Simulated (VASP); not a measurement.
Input of a VASP 6.6.1 run:

The input INCAR:

```
  PREC = Accurate
  ENCUT = 520
  EDIFF = 1E-6
  ISMEAR = -1
  SIGMA = 0.136
  LREAL = False
  LASPH = True
  NELM = 100
  ALGO = Normal
  ISIF = 2
  LWAVE = False
  LCHARG = True
  GGA = PE
  LELF = True
  LVHAR = True
  NBANDS = 28
```

KPOINTS

```
Automatic mesh
0
Gamma
  4 4 4
```

The input POSCAR:

```
SrVO3
1.0
    3.8450000000      0.0000000000      0.0000000000
    0.0000000000      3.8450000000      0.0000000000
    0.0000000000      0.0000000000      3.8450000000
Sr V O
1 1 3
Direct
    0.0000000000      0.0000000000      0.0000000000
    0.5000000000      0.5000000000      0.5000000000
    0.5000000000      0.5000000000      0.0000000000
    0.5000000000      0.0000000000      0.5000000000
    0.0000000000      0.5000000000      0.5000000000
```

Potentials or basis: VASP PAW PBE potentials, release 64 (Sr_sv, V_sv, O).

Launch:

```console
$ cat potpaw_PBE.64/Sr_sv/POTCAR potpaw_PBE.64/V_sv/POTCAR potpaw_PBE.64/O/POTCAR > POTCAR
$ mpirun -np 1 vasp_std > vasp.out
```

(1) Predict the pressure.

(2) What does it give for the band gap on the k mesh?

Results:

(1) 3.5 GPa.

(2) zero (an odd number of electrons rules out a gap without spin polarisation).

Caveat: the k points lie up to 0.41 Å⁻¹ apart, too coarse for converged energies and pressures of a metal; an odd number of electrons without spin polarisation forces a metal; a magnetic or distorted state may lie lower; the run has no spin polarisation; semilocal functionals often make such compounds metallic where correlation or magnetic order opens a gap, which also shifts bond lengths.

Run time: the PBE single point behind this (5 atoms in its input) took 40 s of wall time on one MPI rank of Intel Xeon 8259CL. The host was shared, so the time is rough.
